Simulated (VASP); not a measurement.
# Si7P in VASP: further runs, part 2 of 2

VASP 6.6.1. The steps go on from the part before.

### Step 3. Single point, PBE

This run uses another cell than the first one, of 17.22 Å³/atom.

Input file INCAR:

```
SYSTEM = Si7P
PREC = Accurate
ENCUT = 500
EDIFF = 1E-6
ISMEAR = 0
SIGMA = 0.2
LREAL = .False.
LASPH = .True.
NELM = 120
ALGO = Normal
ISIF = 2
LWAVE = .False.
LCHARG = .False.
GGA = PE
NBANDS = 26
GGA_COMPAT = .False.
```

Input file KPOINTS:

```
regular mesh
0
Gamma
  4 4 2
  0 0 0
```

Input file POSCAR:

```
Si7P
1.0
    4.3286520753      0.0000000000      0.0000000000
    0.0000000000      4.3286520753      0.0000000000
    0.0000000000      0.0000000000      7.3506028175
Si P
7 1
Direct
    0.0000000000      0.5000000000      0.6738048571
    0.5000000000      0.0000000000      0.6738048571
    0.0000000000      0.5000000000      0.3261951429
    0.5000000000      0.0000000000      0.3261951429
    0.0000000000      0.0000000000      0.8428182995
    0.0000000000      0.0000000000      0.1571817005
    0.0000000000      0.0000000000      0.5000000000
    0.5000000000      0.5000000000      0.0000000000
```

Potentials or basis: VASP PAW PBE potentials, release 64 (Si, P).

Command:

```bash
$ cat potpaw_PBE.64/Si/POTCAR potpaw_PBE.64/P/POTCAR > POTCAR
$ mpirun -np 1 vasp_std > vasp.out
```

It took 35 s on 1 thread of Intel Xeon (Emerald Rapids), shared host; peak memory 0.22 GiB.

The run converged. Its results:

```
Free energy            : -37.0887 eV
Pressure               : 0.2 GPa
Largest force          : 0.033 eV/Å
Band gap on the k mesh : zero (an odd number of electrons rules out a gap without spin polarisation)
```

Forces on the atoms (eV/Å):
```
Si   0.000  0.000  0.033
Si   0.000  0.000  0.033
Si   0.000  0.000 -0.033
Si   0.000  0.000 -0.033
Si   0.000  0.000  0.011
Si   0.000  0.000 -0.011
Si   0.000  0.000  0.000
P    0.000  0.000  0.000
```

Stress tensor (GPa, compression positive):
```
 0.37  0.00  0.00
 0.00  0.37  0.00
 0.00  0.00 -0.04
```

Levels at points of the mesh, in eV from the Fermi level:
```
           k point  band 13  band 14  band 15  band 16  band 17  band 18  band 19  band 20
(0.00, 0.00, 0.00)    -3.20    -2.37    -2.37    -2.01    -1.32     1.15     1.15     1.96
(0.50, 0.00, 0.00)    -2.26    -1.52    -1.15    -0.87    -0.81    -0.64    -0.02     0.27
(0.50, 0.50, 0.00)    -1.41    -0.59     0.32     0.32     1.38     1.51     1.51     2.10
(0.00, 0.00, 0.50)    -1.04    -0.59    -0.56    -0.56     0.18     0.25     0.25     1.50
(0.50, 0.00, 0.50)    -1.79    -1.49    -0.93    -0.69     0.43     0.77     1.16     1.39
(0.50, 0.50, 0.50)    -2.56    -2.56    -2.09    -0.90     2.14     3.23     3.23     3.51
```

Caveat: the k points lie up to 0.43 Å⁻¹ apart, too coarse for converged energies and pressures of a metal; an odd number of electrons without spin polarisation forces a metal; a magnetic or distorted state may lie lower.

### Step 4. Relaxation of cell and atoms, PBE

This run uses another cell than the first one, of 19.44 Å³/atom.

Input file INCAR:

```
PREC = Accurate
ENCUT = 500
EDIFF = 1E-7
ISMEAR = 0
SIGMA = 0.2
LREAL = F
LASPH = T
NELM = 120
ALGO = Normal
ISIF = 3
LWAVE = F
LCHARG = F
GGA = PE
IBRION = 2
NSW = 36
EDIFFG = -0.08
GGA_COMPAT = F
NELMIN = 4
```

Input file KPOINTS:

```
regular mesh
0
Gamma
  3 3 3
```

Input file POSCAR:

```
Si7P
1.0
    5.5693179800      0.0000000000      0.0000000000
    0.0000000000      5.5693179800      0.0000000000
    0.0000000000      0.0000000000      5.0140011200
Si P
7 1
Direct
    0.8191668900      0.8191668900      0.5000000000
    0.1808331100      0.1808331100      0.5000000000
    0.8191668900      0.1808331100      0.5000000000
    0.1808331100      0.8191668900      0.5000000000
    0.0000000000      0.5000000000      0.9943621900
    0.5000000000      0.0000000000      0.0056378100
    0.5000000000      0.5000000000      0.5000000000
    0.0000000000      0.0000000000      0.0000000000
```

Potentials or basis: VASP PAW PBE potentials, release 64 (Si, P).

Command:

```bash
$ cat potpaw_PBE.64/Si/POTCAR potpaw_PBE.64/P/POTCAR > POTCAR
$ mpirun -np 1 vasp_std > vasp.out
```

OUTCAR:

```text
PREC = Accurate
   ENCUT = 500
   EDIFF = 1E-7
   ISMEAR = 0
   LREAL = F
   LASPH = T
   NELM = 120
   ISIF = 3
   GGA = PE
   IBRION = 2
   NSW = 36
   EDIFFG = -0.08
   NELMIN = 4

 ion  position               nearest neighbor table
   1  0.819  0.819  0.500-   3 2.01   4 2.01   7 2.51   2 2.85   8 2.88   8 2.88
   2  0.181  0.181  0.500-   3 2.01   4 2.01   7 2.51   1 2.85   8 2.88   8 2.88
   3  0.819  0.181  0.500-   1 2.01   2 2.01   7 2.51   4 2.85   8 2.88   8 2.88
   4  0.181  0.819  0.500-   1 2.01   2 2.01   7 2.51   3 2.85   8 2.88   8 2.88
   5  0.000  0.500  0.994-   8 2.78   8 2.78
   6  0.500  0.000  0.006-   8 2.78   8 2.78
   7  0.500  0.500  0.500-   1 2.51   2 2.51   3 2.51   4 2.51
   8  0.000  0.000  0.000-   5 2.78   6 2.78   5 2.78   6 2.78   1 2.88   2 2.88   1 2.88   2 2.88
                             3 2.88   4 2.88   3 2.88   4 2.88

  LATTYP: Found a simple tetragonal cell.
 ALAT       =     5.5693179800
 C/A-ratio  =     0.9002899705

  Lattice vectors:

[... 347 lines left out ...]
 fundamental gap:      0.1791620309
 Fermi energy:         5.9989433531

 k-point     1 :       0.0000    0.0000    0.0000
  band No.  band energies     occupation
      1      -6.8225      2.00000
      2      -3.4877      2.00000
      3      -2.1942      2.00000
      4      -2.1942      2.00000
      5      -1.4655      2.00000
      6      -1.4540      2.00000
[... 300 lines left out ...]
--------------------------------------- Ionic step        9  -------------------------------------------

 number of electron      32.9999998 magnetization

 Free energy of the ion-electron system (eV)
  ---------------------------------------------------
  ext. energy  EPLUGINS =         0.00000000
  ---------------------------------------------------
  free energy    TOTEN  =       -37.50339630 eV

  energy without entropy =      -37.41212694  energy(sigma->0) =      -37.45776162

 E-fermi :   7.4040     XC(G=0): -10.2187

 val. band max:        7.3138331521   @ k =   0.0000   0.0000   0.3333
 cond. band min:       7.4089952404   @ k =   0.3333   0.0000   0.0000
 fundamental gap:      0.0951620884
 Fermi energy:         7.4039750669

 k-point     1 :       0.0000    0.0000    0.0000
  band No.  band energies     occupation
      1      -6.3189      2.00000
      2      -2.5155      2.00000
      3      -1.3254      2.00000
      4      -1.3254      2.00000
      5      -0.6345      2.00000
      6       0.4810      2.00000
[... 168 lines left out ...]
  FREE ENERGIE OF THE ION-ELECTRON SYSTEM (eV)
  ---------------------------------------------------
  free  energy   TOTEN  =       -37.5033963031 eV

  energy  without entropy=      -37.4121269375  energy(sigma->0) =      -37.45776162

 reached required accuracy - stopping structural energy minimisation
```

OSZICAR:

```text
N       E                     dE             d eps       ncg     rms          rms(c)
DAV:   1     0.966070999142E+02    0.96607E+02   -0.12446E+04   252   0.124E+03
DAV:   2    -0.266027879153E+02   -0.12321E+03   -0.11796E+03   332   0.181E+02
DAV:   3    -0.354692161820E+02   -0.88664E+01   -0.82582E+01   339   0.417E+01
[... 102 lines left out ...]
DAV:   6    -0.375033936267E+02   -0.89848E-05   -0.13216E-04   302   0.626E-02    0.266E-02
DAV:   7    -0.375033971535E+02   -0.35268E-05   -0.87158E-06   304   0.159E-02    0.495E-03
DAV:   8    -0.375033962298E+02    0.92370E-06   -0.54413E-06   327   0.120E-02    0.189E-03
DAV:   9    -0.375033963711E+02   -0.14124E-06   -0.10214E-06   313   0.489E-03    0.155E-03
DAV:  10    -0.375033963031E+02    0.67972E-07   -0.92286E-08   149   0.177E-03
   9 F= -.37503396E+02 E0= -.37457762E+02  d E =-.427814E-01
```

CONTCAR:

```text
Si7P
   1.00000000000000
     5.6143449548844249    0.0000000000000000    0.0000000000000000
     0.0000000000000000    5.6143449548844249    0.0000000000000000
     0.0000000000000000    0.0000000000000000    4.4944524482163803
  Si              P
     7     1
Direct
     0.7929012451270240    0.7929012451270240    0.5000000000000000
     0.2070987548729759    0.2070987548729759    0.5000000000000000
     0.7929012451270240    0.2070987548729759    0.5000000000000000
     0.2070987548729759    0.7929012451270240    0.5000000000000000
     1.0000000000000000    0.5000000000000000    0.9943726580396607
     0.5000000000000000    1.0000000000000000    0.0056273419603393
     0.5000000000000000    0.5000000000000000    0.5000000000000000
     1.0000000000000000    1.0000000000000000    0.0000000000000000

  0.00000000E+00  0.00000000E+00  0.00000000E+00
  0.00000000E+00  0.00000000E+00  0.00000000E+00
  0.00000000E+00  0.00000000E+00  0.00000000E+00
  0.00000000E+00  0.00000000E+00  0.00000000E+00
  0.00000000E+00  0.00000000E+00  0.00000000E+00
  0.00000000E+00  0.00000000E+00  0.00000000E+00
  0.00000000E+00  0.00000000E+00  0.00000000E+00
  0.00000000E+00  0.00000000E+00  0.00000000E+00
```

Run time: 3 min. Hardware: 1 thread of Intel Xeon 8481C, shared host; peak memory 0.25 GiB.

What came out:

- Free energy: -37.5034 eV
- Relaxed volume: 17.71 Å³/atom
- Relaxed cell: a = 5.614 Å, b = 5.614 Å, c = 4.494 Å, α = 90.00°, β = 90.00°, γ = 90.00°
- Space group after relaxing (to 0.1 Å): P4/mmm (No. 123)
- Energy gained by relaxing: 478.9 meV/atom
- Ionic steps: 9
- Pressure after relaxing: 0.1 GPa
- Largest force after relaxing: 0.016 eV/Å
- Band gap on the k mesh: zero (an odd number of electrons rules out a gap without spin polarisation)

Forces in eV/Å, atoms in the order of the input:
```
Si   0.011  0.011  0.000
Si  -0.011 -0.011  0.000
Si   0.011 -0.011  0.000
Si  -0.011  0.011  0.000
Si   0.000  0.000  0.016
Si   0.000  0.000 -0.016
Si   0.000  0.000  0.000
P    0.000  0.000  0.000
```

The path:
| step | energy change (eV) | largest force (eV/Å) | pressure (GPa) | volume (Å³) |
| --- | --- | --- | --- | --- |
| 1 | 0.0000 | 8.7002 | 7.76 | 155.52 |
| 2 | -1.2052 | 1.8857 | -8.07 | 176.36 |
| 3 | -3.1897 | 0.1634 | -7.40 | 164.54 |
| 4 | -3.2092 | 0.0577 | -7.05 | 164.03 |
| 5 | -3.2161 | 0.3355 | -6.58 | 163.43 |
| 6 | -3.7473 | 0.1436 | -1.93 | 147.49 |
| 7 | -3.7877 | 0.3381 | 0.02 | 142.96 |
| 8 | -3.7882 | 0.3594 | 0.24 | 142.50 |
| 9 | -3.8310 | 0.0161 | 0.12 | 141.67 |

Final structure:
```yaml
crystal:
  lattice:
    - [5.61434, 0.00000, 0.00000]
    - [0.00000, 5.61434, 0.00000]
    - [0.00000, 0.00000, 4.49445]
  atoms:
    - { symbol: Si, position: [0.79290, 0.79290, 0.50000] }
    - { symbol: Si, position: [0.20710, 0.20710, 0.50000] }
    - { symbol: Si, position: [0.79290, 0.20710, 0.50000] }
    - { symbol: Si, position: [0.20710, 0.79290, 0.50000] }
    - { symbol: Si, position: [0.00000, 0.50000, 0.99437] }
    - { symbol: Si, position: [0.50000, 0.00000, 0.00563] }
    - { symbol: Si, position: [0.50000, 0.50000, 0.50000] }
    - { symbol: P, position: [0.00000, 0.00000, 0.00000] }
```

Caveat: the k points lie up to 0.47 Å⁻¹ apart in the final cell, too coarse for converged energies and pressures of a metal; an odd number of electrons without spin polarisation forces a metal; a magnetic or distorted state may lie lower.

### Step 5. Overview

| task | cell | k mesh | gap on the mesh (eV) | pressure (GPa) | largest force (eV/Å) |
| --- | --- | --- | --- | --- | --- |
| single point | a = 7.515, b = 7.515, c = 4.214 Å, 8 atoms, atomic positions A | 3 × 3 × 4 | none | 0.0 | 0.02 |
| single point | a = 4.329, b = 4.329, c = 7.351 Å, 8 atoms, atomic positions B | 4 × 4 × 2 | none | 0.2 | 0.03 |
| relaxation of cell and atoms | relaxed from a = 5.569, b = 5.569, c = 5.014 Å, 8 atoms, atomic positions C | 3 × 3 × 3 | none | 0.1 | 0.02 |

Alike in all rows: level PBE; potentials or basis VASP PAW PBE potentials, release 64 (Si, P); no spin polarisation; cutoff (eV) 500; smearing gaussian 0.2 eV.

Caveats: all runs use coarse meshes; an odd number of electrons without spin polarisation forces a metal; a magnetic or distorted state may lie lower.

Total energies depend on the potentials used, so only differences within one code and one set of settings carry meaning.

The gap in the log of VASP goes by the Fermi energy; the results here count the filled bands.